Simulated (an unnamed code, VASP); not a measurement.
Two plane-wave programs on Sn

```
Sn
1.0
     0.00000    3.28405    3.28405
     3.28405    0.00000    3.28405
     3.28405    3.28405    0.00000
Sn
2
Direct
  0.50000 0.50000 0.50000
  0.75000 0.75000 0.75000
```

Alike in both runs: functional r2SCAN; k mesh 9 × 9 × 9; occupations fermi-dirac, width 0.1 eV; no spin polarisation.

The unnamed code relaxed the structure, and its values are those at the end. VASP's run is a single point on that final structure, the one shown.

```csv
,VASP,unnamed code
version,VASP 6.6.1,unnamed code
potentials or method,"VASP PAW PBE potentials, release 64 (Sn_d)","plane waves (500 eV) with PAW, scalar-relativistic"
plane-wave cutoff (eV),520,500
valence electrons in the cell,28,28
```

|  | VASP | unnamed code | unnamed code less VASP |
| --- | --- | --- | --- |
| pressure (GPa) | 0.0 | 0.0 | +0.03 |

VASP's potentials were made for PBE, not for r2SCAN.
